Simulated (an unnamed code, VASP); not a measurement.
## Two plane-wave programs on HfS2

```
Hf S
1.0
     3.63029    0.00000    0.00000
    -1.81515    3.14393    0.00000
     0.00000    0.00000    5.87835
Hf S
1 2
Cartesian
  0.0000 0.0000 0.0000
  0.0000 2.0960 1.4380
  1.8151 1.0480 4.4403
```

Alike in both runs: task single point; functional HSE06; k mesh 6 × 6 × 4; no spin polarisation.

```csv
,VASP,unnamed code
version,VASP 6.6.1,unnamed code
potentials or method,"VASP PAW PBE potentials, release 64 (Hf_pv, S)","plane waves, PAW"
plane-wave cutoff (eV),400,420
occupations,"gaussian, width 0.01 eV",fixed
valence electrons in the cell,22,38
```

```csv
,VASP,unnamed code,unnamed code less VASP
gap on the k mesh at the Fermi level (eV),1.85,1.87,+0.020
pressure (GPa),-0.1,1.3,+1.34
"traceless stress, the component that is largest in VASP (GPa)",0.44,0.17,-0.265
rms of the force components (eV/Å),0.094,0.028,-0.0667
```

Atom by atom the forces differ by 0.067 eV/Å (rms over components). VASP's potentials hold 22 valence electrons a cell and the unnamed code's 38, so a difference there can come from the potentials and not from the codes. The unnamed code's warnings: stress exchange threshold loose, stress scf threshold loose.

Neither program's run includes spin-orbit coupling.

Time and hardware:

- unnamed code: 40 s of wall time on 4 threads of an Intel Xeon Platinum 8488C (Sapphire Rapids), started by `dft run input.yaml --threads 4 --pin off --max-ram 7372MiB --backend cpu --events-out ev --progress --plain --runs-dir out`.

Each run was timed once on a shared host, so it is rough. A time includes anything else that the run computed. The unnamed code was a development build. These times show the scale of the cost.
